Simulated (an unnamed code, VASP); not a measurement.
## One calculation of BN, two programs

```xyz
36
Lattice="7.5193 0.0000 0.0000 -3.7597 6.5119 0.0000 0.0000 0.0000 23.6927" Properties=species:S:1:pos:R:3 pbc="T T T"
B     1.2532    0.7235    8.0000
B     0.0000    2.8942    8.0000
B    -1.2532    5.0648    8.0000
B     3.7597    0.7235    8.0000
B     2.5064    2.8942    8.0000
B     1.2532    5.0648    8.0000
B     6.2661    0.7235    8.0000
B     5.0129    2.8942    8.0000
B     3.7597    5.0648    8.0000
B     0.0338    1.4846   11.3511
B    -1.2192    3.6549   11.3445
B    -2.4734    5.8266   11.3444
B     2.5407    1.4846   11.3478
B     1.2868    3.6557   11.3505
B     0.0345    5.8270   11.3395
B     5.0464    1.4847   11.3486
B     3.7934    3.6553   11.3526
B     2.5401    5.8260   11.3513
N     0.0000    1.4471    8.0000
N    -1.2532    3.6177    8.0000
N    -2.5064    5.7884    8.0000
N     2.5064    1.4471    8.0000
N     1.2532    3.6177    8.0000
N     0.0000    5.7884    8.0000
N     5.0129    1.4471    8.0000
N     3.7597    3.6177    8.0000
N     2.5064    5.7884    8.0000
N     1.2874    0.7610   11.3510
N     0.0337    2.9320   11.3493
N    -1.2191    5.1029   11.3394
N     3.7937    0.7615   11.3399
N     2.5402    2.9319   11.3565
N     1.2866    5.1026   11.3495
N     6.2999    0.7613   11.3547
N     5.0469    2.9324   11.3529
N     3.7935    5.1026   11.3519
```

Alike in both runs: task single point; functional PBE; dispersion D3(BJ); k mesh 3 × 3 × 1; occupations gaussian, width 0.05 eV; no spin polarisation.

|  | VASP | unnamed code |
| --- | --- | --- |
| version | VASP 6.6.1 | unnamed code |
| potentials or method | VASP PAW PBE potentials, release 64 (B, N) | scalar-relativistic, plane waves, PAW |
| plane-wave cutoff (eV) | 520 | 420 |
| valence electrons in the cell | 144 | 144 |

|  | VASP | unnamed code | unnamed code less VASP |
| --- | --- | --- | --- |
| gap on the k mesh at the Fermi level (eV) | 4.54 | 4.55 | +0.006 |
| least direct gap on the mesh (eV) | 4.69 | 4.69 | +0.003 |
| rms of the force components (eV/Å) | 0.016 | 0.016 | -0.0002 |

Run times:

|  | VASP | unnamed code |
| --- | --- | --- |
| wall time | not given | 23 s |
| run on | 1 core | 4 threads |
| processor | Intel Xeon 8259CL | Arm Neoverse V2 |
| launch command | `mpirun -np 1 vasp_std > vasp.out` | `dft run input.yaml --threads 4 --pin off --max-ram 10240MiB --backend cpu --events-out ev --progress --plain --runs-dir out` |

Each time is that of a single run on a shared host, so it is rough. A run may also have computed things that aren't shown. The unnamed code was a development build.
